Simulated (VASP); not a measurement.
**Si: single point with PBEsol**

The system is Si.

```
CELL_PARAMETERS angstrom
2.49812 0.00000 0.00000
0.00000 2.49812 0.00000
0.00000 0.00000 2.49812
ATOMIC_POSITIONS crystal
Si 0.00000 0.00000 0.00000
```

This isn't the form of Si at room conditions, which is diamond.

| Item | Value |
| --- | --- |
| Program | VASP 6.6.1 |
| Task | single point |
| Functional | PBEsol |
| Potentials or basis | VASP PAW PBE potentials, release 64 (Si) |
| Cutoff | 500 eV |
| k mesh | 14 × 14 × 14 |
| Occupations | fermi-dirac, width 0.03 eV |
| Spin | no spin polarisation |
| Dipole correction | no |
| Further INCAR settings | ALGO = Normal; EDIFF = 1e-06; NBANDS = 8 |

```yaml
Pressure: 2.3 GPa
Band_gap_on_the_k_mesh: zero (bands 2 and 3 overlap by 10.46 eV)
```

Levels at points of the mesh, in eV from the Fermi level:
```csv
k point,band 1,band 2,band 3,band 4,band 5
"(0.00, 0.00, 0.00)",-13.59,7.40,7.40,7.86,7.86
"(0.50, 0.00, 0.00)",-8.79,-6.87,10.12,11.41,11.41
"(0.50, 0.50, 0.00)",-3.43,-3.05,-3.05,1.18,14.87
"(0.50, 0.50, 0.50)",0.54,0.54,0.54,4.02,4.97
```

Run time: 5.6 s on 1 thread of Intel(R) Xeon(R) 6975P-C (Granite Rapids), with other jobs on the host, peak memory 0.12 GiB.

Caveat: the PAW data sets were made with another functional, which shifts forces and pressure a little.
